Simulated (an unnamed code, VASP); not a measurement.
**Two plane-wave programs on Ti2NbC3**

Contents of INCAR:

```
SYSTEM = Ti2NbC3
PREC = Accurate
ENCUT = 600
EDIFF = 1E-6
ISMEAR = 0
SIGMA = 0.1
LREAL = .FALSE.
LASPH = .TRUE.
NELM = 60
ALGO = Normal
ISIF = 3
LWAVE = .FALSE.
LCHARG = .FALSE.
GGA = PE
IBRION = 2
NSW = 90
EDIFFG = -0.04
```

KPOINTS

```
Automatic mesh
0
G
  4 4 4
  0 0 0
```

The input POSCAR:

```
Ti2NbC3
1.0
    0.0000000000      3.8017557800      4.7461794600
    2.6288631200      0.0000000000      4.7461794600
    2.6288631200      3.8017557800      0.0000000000
Ti Nb C
2 1 3
Direct
    0.7500000000      0.7500000000      0.7500000000
    0.2500000000      0.2500000000      0.2500000000
    0.0000000000      0.0000000000      0.0000000000
    0.0000000000      0.5000000000      0.0000000000
    0.5000000000      0.0000000000      0.5000000000
    0.5000000000      0.5000000000      0.5000000000
```

Input for the unnamed code:

```yaml
crystal:
  lattice:
    - [0.0, 3.80175578, 4.74617946]
    - [2.62886312, 0.0, 4.74617946]
    - [2.62886312, 3.80175578, 0.0]
  atoms:
    - { symbol: Ti, position: [0.75, 0.75, 0.75] }
    - { symbol: Ti, position: [0.25, 0.25, 0.25] }
    - { symbol: Nb, position: [0.0, 0.0, 0.0] }
    - { symbol: C, position: [0.0, 0.5, 0.0] }
    - { symbol: C, position: [0.5, 0.0, 0.5] }
    - { symbol: C, position: [0.5, 0.5, 0.5] }
basis:
  ecutwfc: 420
kpoints:
  mp_grid: { grid: [4, 4, 4] }
hamiltonian:
  xc: pbe
scf:
  occupations: { method: gaussian, width: 0.1 }
  lower_state_search: "off"
output:
  forces: true
  stress: true
  eigenvalues: true
relax:
  adjacent_minimum: "off"
  f_tol: 0.04
  max_steps: 70
  cell: { stress_tol: 0.4 }
```

Alike in both runs: task relaxation of cell and atoms; functional PBE; k mesh 4 × 4 × 4; occupations gaussian, width 0.1 eV; no spin polarisation.

|  | VASP | unnamed code |
| --- | --- | --- |
| version | VASP 6.6.1 | unnamed code |
| potentials or method | VASP PAW PBE potentials, release 64 (Ti_sv, Nb_sv, C), cutoff 600 eV | scalar-relativistic, plane waves, PAW |
| valence electrons in the cell | 49 | 49 |

VASP gave:

* gap on the k mesh at the Fermi level, each at its own relaxed structure (eV): none
* relaxed volume (Å³/atom): 12.80
* relaxed cell length with the largest relative difference (Å): 4.259

What did the unnamed code give for the same quantities?

gap on the k mesh at the Fermi level, each at its own relaxed structure (eV): none; relaxed volume (Å³/atom): 12.84; relaxed cell length with the largest relative difference (Å): 4.269.

A gap of «none» marks a metal or a gap that the smearing closes.

The k mesh is coarse, so the values compare programs but aren't converged. Noted on VASP's run: the volume moved by over 15 %.

How long it took:

- unnamed code: 64 s of wall time on 1 thread of an Arm Neoverse V1, started by `dft run input.yaml --threads 1 --pin off --max-ram 2560MiB --backend cpu --events-out ev --progress --plain --runs-dir out`.

Each time is that of a single run on a host shared with other jobs, which can slow it. The unnamed code's time covers its whole relaxation, of 17 steps. The unnamed code was a development build.
